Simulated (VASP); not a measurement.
# Li (Fm-3m) in VASP: single point with PBEsol

Aim: the single point of Li with PBEsol.

All numbers are computed with VASP 6.6.1; they aren't measurements. Logs are shortened: lines on timing, memory, paths and dates and some standing lists are left out, and cuts for length are marked.

## 1. The cell of the first run

The structure is cubic, space group Fm-3m (No. 225). The conventional cell has a = 4.321 Å, b = 4.321 Å, c = 4.321 Å, α = 90.00°, β = 90.00°, γ = 90.00°. Within 4.0 Å of Li (site symmetry m-3m) lie 12 Li at 3.06 Å.

This isn't the form of Li at room conditions, which is bcc.

## 2. Single point, PBEsol

Input file INCAR:

```
SYSTEM = Li
PREC = Accurate ; ENCUT = 750
EDIFF = 1E-6 ; ISMEAR = -1
SIGMA = 0.08 ; LREAL = .False.
LASPH = .True. ; NELM = 120
ALGO = Normal ; ISIF = 2
LWAVE = .False. ; LCHARG = .False.
GGA = PS ; NBANDS = 8
GGA_COMPAT = .False.
```

Input file KPOINTS:

```
Automatic mesh
0
Gamma
  16 16 16
  0 0 0
```

Input file POSCAR:

```
Li
1.0
    0.0000000000      2.1605931156      2.1605931156
    2.1605931156      0.0000000000      2.1605931156
    2.1605931156      2.1605931156      0.0000000000
Li
1
Direct
    0.0000000000      0.0000000000      0.0000000000
```

Potentials or basis: VASP PAW PBE potentials, release 64 (Li_sv).

Run with:

```sh
> cat potpaw_PBE.64/Li_sv/POTCAR > POTCAR
> mpirun -np 1 vasp_std > vasp.out
```

OUTCAR:

```text
SYSTEM = Li
   PREC = Accurate
   ENCUT = 750
   EDIFF = 1E-6
   ISMEAR = -1
   LREAL = .False.
   LASPH = .True.
   NELM = 120
   ISIF = 2
   GGA = PS

 ion  position               nearest neighbor table
   1  0.000  0.000  0.000-

  LATTYP: Found a face centered cubic cell.
 ALAT       =     4.3211862312

  Lattice vectors:

 A1 = (   0.0000000000,   2.1605931156,   2.1605931156)
 A2 = (   2.1605931156,   0.0000000000,   2.1605931156)
 A3 = (   2.1605931156,   2.1605931156,   0.0000000000)

Analysis of symmetry for initial positions (statically):
=====================================================================
 Subroutine PRICEL returns:
 Original cell was already a primitive cell.

 Routine SETGRP: Setting up the symmetry group for a
 face centered cubic supercell.

 Subroutine GETGRP returns: Found 48 space group operations
 (whereof 48 operations were pure point group operations)
 out of a pool of 48 trial point group operations.

The static configuration has the point symmetry O_h .

Analysis of symmetry for dynamics (positions and initial velocities):
=====================================================================
 Subroutine PRICEL returns:
 Original cell was already a primitive cell.

 Routine SETGRP: Setting up the symmetry group for a
 face centered cubic supercell.

 Subroutine GETGRP returns: Found 48 space group operations
 (whereof 48 operations were pure point group operations)
 out of a pool of 48 trial point group operations.

The dynamic configuration has the point symmetry O_h .

 Subroutine INISYM returns: Found 48 space group operations
 (whereof 48 operations are pure point group operations),
 and found     1 'primitive' translations

----------------------------------------------------------------------------------------

                                     Primitive cell

  volume of cell :      20.1720

  direct lattice vectors                    reciprocal lattice vectors
     0.000000000  2.160593116  2.160593116    -0.231417936  0.231417936  0.231417936
     2.160593116  0.000000000  2.160593116     0.231417936 -0.231417936  0.231417936
     2.160593116  2.160593116  0.000000000     0.231417936  0.231417936 -0.231417936

  length of vectors
     3.055540087  3.055540087  3.055540087     0.400827623  0.400827623  0.400827623

  position of ions in fractional coordinates (direct lattice)
     0.000000000  0.000000000  0.000000000

  ion indices of the primitive-cell ions
   primitive index   ion index
                 1           1

----------------------------------------------------------------------------------------

 KPOINTS: Automatic mesh

Automatic generation of k-mesh.
 Grid dimensions read from file:
 generate k-points for:   16   16   16

 Generating k-lattice:

  Cartesian coordinates                     Fractional coordinates (reciprocal lattice)
    -0.014463621  0.014463621  0.014463621     0.062500000  0.000000000  0.000000000
     0.014463621 -0.014463621  0.014463621     0.000000000  0.062500000  0.000000000
     0.014463621  0.014463621 -0.014463621     0.000000000  0.000000000  0.062500000

  Length of vectors
     0.025051726  0.025051726  0.025051726

  Shift w.r.t. Gamma in fractional coordinates (k-lattice)
     0.000000000  0.000000000  0.000000000

 Subroutine IBZKPT returns following result:
 ===========================================

 Found    145 irreducible k-points:

 Following reciprocal coordinates:
            Coordinates               Weight
  0.000000  0.000000  0.000000      1.000000
  0.062500  0.000000  0.000000      8.000000
  0.125000  0.000000  0.000000      8.000000
  0.187500  0.000000  0.000000      8.000000
  0.250000  0.000000  0.000000      8.000000
  0.312500  0.000000  0.000000      8.000000
[... 16 lines left out ...]
 -0.125000  0.062500  0.000000     24.000000
 -0.062500  0.062500  0.000000     12.000000
 [... further k-points ...]
   k-points           NKPTS =    145   k-points in BZ     NKDIM =    145   number of bands    NBANDS=      8
   number of dos      NEDOS =    301   number of ions     NIONS =      1
   total plane-waves  NPLWV =  21952
   dimension x,y,z NGX =    28 NGY =   28 NGZ =   28
   dimension x,y,z NGXF=    56 NGYF=   56 NGZF=   56
   ions per type =               1
   NGX,Y,Z   is equivalent  to a cutoff of  15.23, 15.23, 15.23 a.u.
   NGXF,Y,Z  is equivalent  to a cutoff of  30.47, 30.47, 30.47 a.u.
 SYSTEM =  Li
   PREC   = accura    normal or accurate (medium, high low for compatibility)
   ISTART =      0    job   : 0-new  1-cont  2-samecut
   ICHARG =      2    charge: 1-file 2-atom 10-const
   ISPIN  =      1    spin polarized calculation?
   LNONCOLLINEAR =      F non collinear calculations
   LSORBIT =      F    spin-orbit coupling
   LASPH  =      T    aspherical Exc in radial PAW
   ENCUT  =  750.0 eV  55.12 Ry    7.42 a.u.   6.82  6.82  6.82*2*pi/ulx,y,z
   NELM   =    120;   NELMIN=  2; NELMDL= -5     # of ELM steps
   EDIFF  = 0.1E-05   stopping-criterion for ELM
   LREAL  =      F    real-space projection
   EDIFFG = 0.1E-04   stopping-criterion for IOM
   NSW    =      0    number of steps for IOM
   IBRION =     -1    ionic relax: 0-MD 1-quasi-New 2-CG
   NFREE  =      0    steps in history (QN), initial steepest desc. (CG)
   ISIF   =      2    stress and relaxation
   ISYM   =      2    0-nonsym 1-usesym 2-fastsym
   POTIM  = 0.5000    time-step for ionic-motion
   TEBEG  =    0.0;   TEEND  =   0.0 temperature during run
   PSTRESS=    0.0 pullay stress
   NELECT =       3.0000    total number of electrons
   NUPDOWN=      -1.0000    fix difference up-down
   EMIN   =  10.00;   EMAX   =-10.00  energy-range for DOS
   EFERMI =   0.00;   METHOD = LEGACY
   ISMEAR =    -1;   SIGMA  =   0.08  broadening in eV -4-tet -1-fermi 0-gaus
   EFERMI_NEDOS =   21; number of points for ismear=-14 and -15
   IALGO  =     38    algorithm
   IMIX   =      4    mixing-type and parameters
     AMIX     =   0.40;   BMIX     =  1.00
     AMIX_MAG =   1.60;   BMIX_MAG =  1.00
  volume/ion in A,a.u.               =      20.17       136.13
  Fermi-wavevector in a.u.,A,eV,Ry     =   0.867359  1.639071 10.235823  0.752312
  Thomas-Fermi vector in A             =   1.985882
   LORBIT       =      0    0 simple, 1 ext, 2 COOP (PROOUT), +10 PAW based schemes
   GGA     = PS    functional components
   LHFCALC =     F    Hartree Fock is set to
   AEXX    =    0.0000 exact exchange contribution
   IVDW    =     0    specifies the selected vdW correction
   LEPSILON=     F    determine dielectric tensor
   LRPA    =     F    only Hartree local field effects (RPA)
 non-spin polarized calculation
  energy-cutoff  :      750.00
  volume of cell :       20.17
 maximum number of plane-waves:       960
   NGX = 13   NGY = 13   NGZ = 13

 number of electron       2.9999999 magnetization

 Free energy of the ion-electron system (eV)
  ---------------------------------------------------
  ext. energy  EPLUGINS =         0.00000000
  ---------------------------------------------------
  free energy    TOTEN  =        -1.97479447 eV

  energy without entropy =       -1.96555360  energy(sigma->0) =       -1.97017404

 E-fermi :   0.6265     XC(G=0):  -7.0296

 val. band max:        0.6200548009   @ k =   0.5000   0.0000   0.0000
 cond. band min:       0.6424542613   @ k =   0.4375   0.3125   0.0000
 fundamental gap:      0.0223994604
 Fermi energy:         0.6265212992

 k-point     1 :       0.0000    0.0000    0.0000
  band No.  band energies     occupation
      1     -45.2548      2.00000
      2      -2.9333      2.00000
      3      15.0630      0.00000
      4      15.0630      0.00000
      5      15.0630      0.00000
      6      18.9137      0.00000
      7      18.9137      0.00000
      8      18.9137      0.00000

 k-point     2 :       0.0625    0.0000    0.0000
  band No.  band energies     occupation
      1     -45.2541      2.00000
      2      -2.8632      2.00000
      3      14.2740      0.00000
      4      14.8981      0.00000
      5      14.8982      0.00000
      6      18.2438      0.00000
      7      19.2032      0.00000
      8      19.2032      0.00000

 k-point     3 :       0.1250    0.0000    0.0000
  band No.  band energies     occupation
      1     -45.2519      2.00000
      2      -2.6529      2.00000
      3      12.5143      0.00000
      4      14.5292      0.00000
      5      14.5292      0.00000
      6      18.1487      0.00000
      7      19.8486      0.00000
      8      19.8486      0.00000

 k-point     4 :       0.1875    0.0000    0.0000
  band No.  band energies     occupation
      1     -45.2488      2.00000
      2      -2.3030      2.00000
      3      10.5484      0.00000
      4      14.1345      0.00000
      5      14.1345      0.00000
      6      18.3956      0.00000
      7      20.0771      0.00000
      8      20.0771      0.00000

 k-point     5 :       0.2500    0.0000    0.0000
  band No.  band energies     occupation
      1     -45.2451      2.00000
      2      -1.8157      2.00000
      3       8.6442      0.00000
      4      13.8040      0.00000
      5      13.8040      0.00000
      6      18.6291      0.00000
      7      19.3826      0.00000
      8      19.3826      0.00000
[... 177 lines left out ...]
 k-point    22 :      -0.1875    0.0625    0.0000
  band No.  band energies     occupation
      1     -45.2470      2.00000
      2      -2.0922      2.00000
      3       9.9151      0.00000
      4      12.8847      0.00000
      5      14.7064      0.00000
      6      18.3422      0.00000
      7      19.3980      0.00000
      8      19.7341      0.00000

 k-point    23 :      -0.1250    0.0625    0.0000
  band No.  band energies     occupation
      1     -45.2504      2.00000
      2      -2.4889      2.00000
      3      11.8484      0.00000
      4      13.2814      0.00000
      5      15.0227      0.00000
      6      18.0770      0.00000
      7      19.5731      0.00000
      8      20.5629      0.00000

 k-point    24 :      -0.0625    0.0625    0.0000
  band No.  band energies     occupation
      1     -45.2529      2.00000
      2      -2.7463      2.00000
      3      13.6092      0.00000
      4      13.8541      0.00000
      5      15.1340      0.00000
      6      17.9293      0.00000
      7      19.1647      0.00000
      8      20.3345      0.00000

 [... further k-points ...]

------------------------ aborting loop because EDIFF is reached ----------------------------------------

  FORCE on cell =-STRESS in cart. coord.  units (eV):
  Direction    XX          YY          ZZ          XY          YZ          ZX
  --------------------------------------------------------------------------------------
  -------------------------------------------------------------------------------------
  Total       -0.0127662     -0.0127662     -0.0127662      0.0000000     -0.0000000      0.0000000
  in kB       -1.0139641     -1.0139641     -1.0139641      0.0000000     -0.0000000      0.0000000
  external PRESSURE =      -1.0139641 kB  Pullay stress =       0.0000000 kB

 VOLUME and BASIS-vectors are now :
 -----------------------------------------------------------------------------
  energy-cutoff  :      750.00
  volume of cell :       20.17
      direct lattice vectors                 reciprocal lattice vectors
     0.000000000  2.160593116  2.160593116    -0.231417936  0.231417936  0.231417936
     2.160593116  0.000000000  2.160593116     0.231417936 -0.231417936  0.231417936
     2.160593116  2.160593116  0.000000000     0.231417936  0.231417936 -0.231417936

 POSITION                                       TOTAL-FORCE (eV/Angst)
 -----------------------------------------------------------------------------------
      0.00000      0.00000      0.00000        -0.000000      0.000000     -0.000000
 -----------------------------------------------------------------------------------
    total drift:                               -0.000000     -0.000000     -0.000000

  FREE ENERGIE OF THE ION-ELECTRON SYSTEM (eV)
  ---------------------------------------------------
  free  energy   TOTEN  =        -1.9747944694 eV

  energy  without entropy=       -1.9655536043  energy(sigma->0) =       -1.97017404
```

Run time: 25 s. Hardware: 1 thread of Intel Xeon 8481C, shared host; peak memory 0.17 GiB.

Results:

| Item | Value |
| --- | --- |
| Free energy | -1.9748 eV |
| Pressure | -0.1 GPa |
| Band gap on the k mesh | zero (an odd number of electrons rules out a gap without spin polarisation) |

Levels at points of the mesh, in eV from the Fermi level:
| k point | band 1 | band 2 | band 3 | band 4 | band 5 | band 6 | band 7 |
| --- | --- | --- | --- | --- | --- | --- | --- |
| (0.00, 0.00, 0.00) | -45.88 | -3.56 | 14.44 | 14.44 | 14.44 | 18.29 | 18.29 |
| (0.50, 0.00, 0.00) | -45.86 | -0.01 | 2.95 | 12.70 | 12.70 | 16.63 | 16.63 |
| (0.50, 0.50, 0.00) | -45.86 | 1.55 | 4.73 | 8.48 | 8.48 | 10.66 | 15.47 |

Caveat: the PAW data sets were made with another functional, which shifts forces and pressure a little.

The gap in the log of VASP goes by the Fermi energy; the results here count the filled bands.